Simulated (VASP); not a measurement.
Write the native input for VASP 6.6.1 that does the following.

* Task: relaxation of shape and atoms at fixed volume
* Functional: PBEsol
* Potentials or basis: VASP PAW PBE potentials, release 64 (Sc_sv, Al)
* Cutoff: 600 eV
* k mesh: 14 × 14 × 14
* Occupations: gaussian, width 0.1 eV
* Spin: no spin polarisation
* Dipole correction: no
* Further INCAR settings: ALGO = Fast; EDIFF = 1e-06; IBRION = 2; EDIFFG = -0.01; NSW = 50; ISIF = 4

The structure of ScAl3 lies in POSCAR:

```
ScAl3
1.0
   -2.0154999656      2.0154999656      4.4130866444
    2.0154999656     -2.0154999656      4.4130866444
    2.0154999656      2.0154999656     -4.4130866444
Sc Al
1 3
Direct
    0.0000000000      0.0000000000      0.0000000000
    0.7500000000      0.2500000000      0.5000000000
    0.2500000000      0.7500000000      0.5000000000
    0.5000000000      0.5000000000      0.0000000000
```

The input as run:

INCAR

```
PREC = Accurate ; ENCUT = 600
EDIFF = 1E-6 ; ISMEAR = 0
SIGMA = 0.1 ; LREAL = F
LASPH = T ; NELM = 100
ALGO = Fast ; ISIF = 4
LWAVE = F ; LCHARG = F
GGA = PS ; IBRION = 2
NSW = 50 ; EDIFFG = -0.01
```

KPOINTS

```
Automatic mesh
0
Gamma
  14 14 14
```

Potentials or basis: VASP PAW PBE potentials, release 64 (Sc_sv, Al).

The run is started by

```sh
$ cat potpaw_PBE.64/Sc_sv/POTCAR potpaw_PBE.64/Al/POTCAR > POTCAR
$ mpirun -np 1 vasp_std > vasp.out
```

It gave:

| Quantity | Value |
| --- | --- |
| Energy gained by relaxing | 0.0 meV/atom |
| Ionic steps | 2 |
| Pressure after relaxing | -2.3 GPa |
| Band gap on the k mesh | zero (bands 10 and 11 overlap by 2.10 eV) |

Caveat: the PAW data sets were made with another functional, which shifts forces and pressure a little.

It took 27 min on 1 thread of Intel Xeon 8259CL, on a shared host, peak memory 0.51 GiB.
